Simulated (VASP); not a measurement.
Here is a VASP 6.6.1 calculation.

File INCAR:

```
SYSTEM = Cd3SO2
  ALGO = Normal
  EDIFF = 1E-6
  ENCUT = 600
  GGA = PE
  GGA_COMPAT = .False.
  ISIF = 2
  ISMEAR = 0
  LASPH = .True.
  LCHARG = .False.
  LREAL = .False.
  LWAVE = .False.
  NBANDS = 36
  NELM = 120
  PREC = Accurate
  SIGMA = 0.15
```

File KPOINTS:

```
k-points
0
Gamma
  4 4 2
  0 0 0
```

The input POSCAR:

```
Cd3SO2
1.0
    3.5537598340      0.0000000000      0.0000000000
   -1.7768799170      3.0776462952      0.0000000000
    0.0000000000      0.0000000000      8.6871460168
Cd S O
3 1 2
Direct
    0.0000000000      0.0000000000      0.5000000000
    0.3333333333      0.6666666667      0.1976178613
    0.6666666667      0.3333333333      0.8023821387
    0.0000000000      0.0000000000      0.0000000000
    0.3333333333      0.6666666667      0.6507107986
    0.6666666667      0.3333333333      0.3492892014
```

Potentials or basis: VASP PAW PBE potentials, release 64 (Cd, S, O).

Command:

```console
$ cat potpaw_PBE.64/Cd/POTCAR potpaw_PBE.64/S/POTCAR potpaw_PBE.64/O/POTCAR > POTCAR
$ mpirun -np 1 vasp_std > vasp.out
```

Question: Predict the largest force.

Answer: 0.033 eV/Å.

Question: Estimate the pressure.

Answer: 0.3 GPa.

Forces on the atoms (eV/Å):
```
Cd   0.000  0.000  0.000
Cd   0.000  0.000 -0.033
Cd   0.000  0.000  0.033
S    0.000  0.000  0.000
O    0.000  0.000  0.003
O    0.000  0.000 -0.003
```

Caveat: the k points lie up to 0.51 Å⁻¹ apart.

The PBE single point behind this (6 atoms in its input) took 47 s (wall time) on one MPI rank of Intel Xeon (Emerald Rapids). The host was shared, so the time is rough.
